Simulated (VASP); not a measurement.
Sb:

```xyz
2
Lattice="2.1542 1.2437 3.7580 -2.1542 1.2437 3.7580 0.0000 -2.4875 3.7580" Properties=species:S:1:pos:R:3 pbc="T T T"
Sb    0.0000    0.0000    2.6459
Sb    0.0000    0.0000    8.6281
```

Base run:

```yaml
Program: VASP 6.6.1
Functional: PBEsol
Potentials_or_basis: VASP PAW PBE potentials, release 64 (Sb)
Cutoff: 400 eV
k_mesh: 9 × 9 × 9
Occupations: fermi-dirac, width 0.05 eV
Spin: no spin polarisation
```

Its results: pressure -0.1 GPa; largest force 0.044 eV/Å.

Q: The run is repeated on the same cell with these changes: functional from PBEsol to HSE06; k mesh from 9 × 9 × 9 to 4 × 4 × 4. What comes out?

A: Pressure -0.6 GPa; largest force 0.541 eV/Å.

Several settings changed at once.

Caveats: some runs use coarse meshes; the PAW data sets were made with another functional, which shifts forces and pressure a little.

Run times: of two timed runs behind this (inputs of 2 atoms), the shorter took 49 s of wall time and the longer 10 min, on one MPI rank of Intel Xeon 8481C. Launch command: `mpirun -np 1 vasp_std > vasp.out`. The hosts were shared with other jobs.
